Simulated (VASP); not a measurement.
# MnF2 (P4_2/mnm) in VASP: further runs, part 2 of 2

VASP 6.6.1.

## Step 4: Single point, PBE+U, collinear spin, ferromagnetic start

This run uses another cell than the first one, of 12.62 Å³/atom.

INCAR

```
SYSTEM = MnF2
PREC     = Accurate       ! precision mode
ENCUT    = 520            ! plane-wave cutoff, eV
EDIFF    = 1E-6           ! SCF threshold, eV
ISMEAR   = 0              ! smearing method
SIGMA    = 0.02           ! smearing width, eV
LREAL    = .FALSE.        ! projectors in reciprocal space
LASPH    = .TRUE.         ! aspherical terms in the spheres
NELM     = 150            ! most SCF steps
ALGO     = Normal         ! electronic algorithm
ISIF     = 2              ! what is computed and relaxed
LWAVE    = .FALSE.        ! write WAVECAR
LCHARG   = .FALSE.        ! write CHGCAR
ISPIN    = 2              ! spin polarisation
MAGMOM   = 4.61 4.61 0 0 0 0 ! initial moments
LORBIT   = 11             ! projections on sites
LMAXMIX  = 4              ! l up to which the mixer works
LDAU     = .TRUE.         ! DFT+U
LDAUTYPE = 2            
LDAUL    = 2 -1           ! shell
LDAUU    = 3.9 0          ! U, eV
LDAUJ    = 0 0          
LDAUPRINT= 1            
GGA      = PE             ! functional
NBANDS   = 40             ! bands
```

KPOINTS

```
Automatic mesh
0
G
  6 6 8
  0 0 0
```

POSCAR

```
MnF2
1.0
    4.7824954712      0.0000000000      0.0000000000
    0.0000000000      4.7824954712      0.0000000000
    0.0000000000      0.0000000000      3.3100883995
Mn F
2 4
Direct
    0.5000000000      0.5000000000      0.5000000000
    0.0000000000      0.0000000000      0.0000000000
    0.6950735602      0.6950735602      0.0000000000
    0.8049264398      0.1950735602      0.5000000000
    0.3049264398      0.3049264398      0.0000000000
    0.1950735602      0.8049264398      0.5000000000
```

Potentials or basis: VASP PAW PBE potentials, release 64 (Mn_pv, F).

Command:

```sh
$ cat potpaw_PBE.64/Mn_pv/POTCAR potpaw_PBE.64/F/POTCAR > POTCAR
$ mpirun -np 1 vasp_std > vasp.out
```

OUTCAR:

```text
SYSTEM = MnF2
   PREC = Accurate
   ENCUT = 520
   EDIFF = 1E-6
   ISMEAR = 0
   LREAL = .FALSE.
   LASPH = .TRUE.
   NELM = 150
   ISIF = 2
   ISPIN = 2
   LORBIT = 11
   GGA = PE

 ion  position               nearest neighbor table
   1  0.500  0.500  0.500-   4 2.06   6 2.06   5 2.12   3 2.12   3 2.12   5 2.12
   2  0.000  0.000  0.000-   3 2.06   5 2.06   4 2.12   6 2.12   4 2.12   6 2.12
   3  0.695  0.695  0.000-   2 2.06   1 2.12   1 2.12
   4  0.805  0.195  0.500-   1 2.06   2 2.12   2 2.12
   5  0.305  0.305  0.000-   2 2.06   1 2.12   1 2.12
   6  0.195  0.805  0.500-   1 2.06   2 2.12   2 2.12

  LATTYP: Found a simple tetragonal cell.
 ALAT       =     4.7824954712
 C/A-ratio  =     0.6921257781

  Lattice vectors:

 A1 = (   4.7824954712,   0.0000000000,   0.0000000000)
 A2 = (   0.0000000000,   4.7824954712,   0.0000000000)
 A3 = (   0.0000000000,   0.0000000000,   3.3100883995)

Analysis of symmetry for initial positions (statically):
=====================================================================
 Subroutine PRICEL returns:
 Original cell was already a primitive cell.

 Routine SETGRP: Setting up the symmetry group for a
 simple tetragonal supercell.

 Subroutine GETGRP returns: Found 16 space group operations
 (whereof  8 operations were pure point group operations)
 out of a pool of 16 trial point group operations.

The static configuration has the point symmetry D_2h.
 The point group associated with its full space group is D_4h.

Analysis of symmetry for dynamics (positions and initial velocities):
=====================================================================
 Subroutine PRICEL returns:
 Original cell was already a primitive cell.

 Routine SETGRP: Setting up the symmetry group for a
 simple tetragonal supercell.

 Subroutine GETGRP returns: Found 16 space group operations
 (whereof  8 operations were pure point group operations)
 out of a pool of 16 trial point group operations.

The dynamic configuration has the point symmetry D_2h.
 The point group associated with its full space group is D_4h.
[... 242 lines left out ...]

 E-fermi :   2.8058     XC(G=0):  -9.9304

 val. band max:        2.7012252581   @ k =   0.0000   0.0000   0.0000
 cond. band min:       5.0313945677   @ k =   0.0000   0.0000   0.0000
 fundamental gap:      2.3301693096
 Fermi energy:         2.8058468134

 spin component 1

 k-point     1 :       0.0000    0.0000    0.0000
  band No.  band energies     occupation
      1     -46.3419      1.00000
      2     -46.3419      1.00000
      3     -46.2698      1.00000
      4     -46.2676      1.00000
      5     -46.2676      1.00000
      6     -46.2674      1.00000
[... 2009 lines left out ...]
     38      15.1715      0.00000
     39      15.7765      0.00000

 [... further k-points ...]

 [bands above 39 left out]

------------------------ aborting loop because EDIFF is reached ----------------------------------------

  FORCE on cell =-STRESS in cart. coord.  units (eV):
  Direction    XX          YY          ZZ          XY          YZ          ZX
  --------------------------------------------------------------------------------------
  -------------------------------------------------------------------------------------
  Total        4.3298088      4.3298088      4.1580929      0.0000000      0.0000000      0.0000000
  in kB       91.6284988     91.6284988     87.9946051      0.0000000      0.0000000      0.0000000
  external PRESSURE =      90.4172009 kB  Pullay stress =       0.0000000 kB

 VOLUME and BASIS-vectors are now :
 -----------------------------------------------------------------------------
  energy-cutoff  :      520.00
  volume of cell :       75.71
      direct lattice vectors                 reciprocal lattice vectors
     4.782495471  0.000000000  0.000000000     0.209095859  0.000000000  0.000000000
     0.000000000  4.782495471  0.000000000     0.000000000  0.209095859  0.000000000
     0.000000000  0.000000000  3.310088400     0.000000000  0.000000000  0.302106735

 POSITION                                       TOTAL-FORCE (eV/Angst)
 -----------------------------------------------------------------------------------
      2.39125      2.39125      1.65504         0.000000      0.000000      0.000000
      0.00000      0.00000      0.00000         0.000000      0.000000      0.000000
      3.32419      3.32419      0.00000        -0.003875     -0.003875      0.000000
      3.84956      0.93294      1.65504         0.003875     -0.003875      0.000000
      1.45831      1.45831      0.00000         0.003875      0.003875      0.000000
      0.93294      3.84956      1.65504        -0.003875      0.003875      0.000000
 -----------------------------------------------------------------------------------
    total drift:                                0.000000      0.000000     -0.000000

  FREE ENERGIE OF THE ION-ELECTRON SYSTEM (eV)
  ---------------------------------------------------
  free  energy   TOTEN  =       -37.7076956804 eV

  energy  without entropy=      -37.7076956804  energy(sigma->0) =      -37.70769568

 total charge

# of ion       s       p       d       tot
------------------------------------------
    1        0.172   6.159   4.967  11.298
    2        0.172   6.159   4.967  11.298
    3        1.735   4.388   0.000   6.123
    4        1.735   4.388   0.000   6.123
    5        1.735   4.388   0.000   6.123
    6        1.735   4.388   0.000   6.123
--------------------------------------------------
tot          7.282  29.871   9.933  47.086

 magnetization (x)

# of ion       s       p       d       tot
------------------------------------------
    1        0.024   0.023   4.638   4.684
    2        0.024   0.023   4.638   4.684
    3        0.007   0.055   0.000   0.062
    4        0.007   0.055   0.000   0.062
    5        0.007   0.055   0.000   0.062
    6        0.007   0.055   0.000   0.062
--------------------------------------------------
tot          0.076   0.264   9.275   9.616
```

OSZICAR:

```text
N       E                     dE             d eps       ncg     rms          rms(c)
DAV:   1     0.688874196669E+03    0.68887E+03   -0.29733E+04  8200   0.153E+03
DAV:   2     0.222808742447E+02   -0.66659E+03   -0.61834E+03  8368   0.468E+02
DAV:   3    -0.373096271073E+02   -0.59591E+02   -0.58942E+02  9296   0.152E+02
DAV:   4    -0.382378121435E+02   -0.92819E+00   -0.92766E+00  8584   0.207E+01
DAV:   5    -0.382488103188E+02   -0.10998E-01   -0.10998E-01  9016   0.223E+00    0.226E+01
DAV:   6    -0.366048099664E+02    0.16440E+01   -0.15109E+01  8992   0.309E+01    0.168E+01
DAV:   7    -0.373259066732E+02   -0.72110E+00   -0.17122E+00  8280   0.110E+01    0.107E+01
DAV:   8    -0.362320874341E+02    0.10938E+01   -0.45860E-01  8616   0.761E+00    0.608E+00
DAV:   9    -0.377075224449E+02   -0.14754E+01   -0.12657E-01  8880   0.489E+00    0.982E-01
DAV:  10    -0.377068478223E+02    0.67462E-03   -0.36231E-02  8504   0.138E+00    0.230E-01
DAV:  11    -0.377073363341E+02   -0.48851E-03   -0.14813E-03  8736   0.258E-01    0.103E-01
DAV:  12    -0.377076011002E+02   -0.26477E-03   -0.30274E-04  8256   0.152E-01    0.688E-02
DAV:  13    -0.377076871581E+02   -0.86058E-04   -0.58373E-05  8432   0.514E-02    0.298E-02
DAV:  14    -0.377076931256E+02   -0.59675E-05   -0.77112E-06  8600   0.210E-02    0.225E-02
DAV:  15    -0.377076954696E+02   -0.23440E-05   -0.60374E-06  7672   0.169E-02    0.255E-03
DAV:  16    -0.377076956804E+02   -0.21080E-06   -0.39043E-07  5712   0.526E-03
   1 F= -.37707696E+02 E0= -.37707696E+02  d E =-.255813E-16  mag=    10.0000
```

stdout:

```text
POSCAR found type information on POSCAR MnF
 POSCAR found :  2 types and       6 ions
 scaLAPACK will be used
 LDA part: xc-table for (Slater+PW92), standard interpolation
 POSCAR, INCAR and KPOINTS ok, starting setup
 FFT: planning ... GRIDC
 FFT: planning ... GRID_SOFT
 FFT: planning ... GRID
 WAVECAR not read
 entering main loop
```

Run time: 5.5 min. Hardware: 1 thread of Oxide Virtual Turin-like, shared host; peak memory 0.31 GiB.

What came out:

| Item | Value |
| --- | --- |
| Free energy | -37.7077 eV |
| Pressure | 9.0 GPa |
| Largest force | 0.005 eV/Å |
| Band gap on the k mesh | 2.33 eV |
| Net moment | 10.00 μB per cell |
| Site moments | Mn +4.68; F +0.06 μB |
| Valence electrons inside the program's atomic spheres | Mn 11.30; F 6.12 |

Forces in eV/Å, atoms in the order of the input:
```
Mn   0.000  0.000  0.000
Mn   0.000  0.000  0.000
F   -0.004 -0.004  0.000
F    0.004 -0.004  0.000
F    0.004  0.004  0.000
F   -0.004  0.004  0.000
```

Stress tensor (GPa, compression positive):
```
9.16 0.00 0.00
0.00 9.16 0.00
0.00 0.00 8.80
```

Levels at points of the mesh, in eV from the valence-band top:
Spin up:
```
           k point  band 30  band 31  band 32  band 33  band 34  band 35
(0.00, 0.00, 0.00)    -0.67    -0.67     0.00     2.33     7.68     7.68
(0.50, 0.00, 0.00)    -0.91    -0.83    -0.83     4.76     4.76     9.01
(0.50, 0.50, 0.00)    -1.31    -0.67    -0.67     6.32     6.32     6.78
(0.00, 0.00, 0.50)    -1.60    -1.22    -1.22     6.93     6.93    10.68
(0.50, 0.00, 0.50)    -1.92    -0.34    -0.34     8.08     8.08     8.22
(0.50, 0.50, 0.50)    -1.62    -0.95    -0.95     8.19     8.19     9.06
```
Spin down:
```csv
k point,band 19,band 20,band 21,band 22,band 23,band 24,band 25,band 26
"(0.00, 0.00, 0.00)",-4.07,-3.66,-3.66,-3.37,3.15,4.40,4.95,5.06
"(0.50, 0.00, 0.00)",-4.45,-4.45,-3.71,-3.71,4.57,4.57,5.22,5.22
"(0.50, 0.50, 0.00)",-4.13,-4.13,-4.00,-4.00,4.53,4.53,5.14,5.14
"(0.00, 0.00, 0.50)",-4.34,-4.34,-4.07,-4.07,4.97,4.97,5.03,5.03
"(0.50, 0.00, 0.50)",-4.10,-4.10,-3.90,-3.90,4.65,4.65,5.06,5.06
"(0.50, 0.50, 0.50)",-3.86,-3.86,-3.76,-3.76,4.99,4.99,5.03,5.03
```

Eigenvalues of the final occupation matrices:
| site | spin | trace | eigenvalues |
| --- | --- | --- | --- |
| site 1 d | 1 | 4.82 | 0.94 0.95 0.95 0.98 0.99 |
| site 1 d | 2 | 0.17 | 0.01 0.01 0.02 0.06 0.07 |
| site 2 d | 1 | 4.82 | 0.94 0.95 0.95 0.98 0.99 |
| site 2 d | 2 | 0.17 | 0.01 0.01 0.02 0.06 0.07 |

Caveat: the cell stands under pressure; the run started ferromagnetic, and an antiferromagnetic order may lie lower in energy.

## Step 5: Overview

| cell | gap on the mesh (eV) | pressure (GPa) | moment (μB) | largest force (eV/Å) |
| --- | --- | --- | --- | --- |
| a = 4.983, b = 4.983, c = 3.366 Å, 6 atoms, atomic positions A | 2.51 | -0.9 | 10.00 | - |
| a = 4.938, b = 4.938, c = 3.350 Å, 6 atoms, atomic positions B | 2.47 | 1.1 | 10.00 | 0.01 |
| a = 4.782, b = 4.782, c = 3.310 Å, 6 atoms, atomic positions C | 2.33 | 9.0 | 10.00 | 0.01 |

Alike in all rows: task single point; level PBE+U; potentials or basis VASP PAW PBE potentials, release 64 (Mn_pv, F); spin collinear, ferromagnetic start; Mn d U = 3.9 eV; k mesh 6 × 6 × 8; cutoff (eV) 520; smearing gaussian 0.02 eV.

Caveats: the run started ferromagnetic, and an antiferromagnetic order may lie lower in energy; the cell stands under pressure (at least some runs).

Total energies depend on the potentials used, so only differences within one code and one set of settings carry meaning.
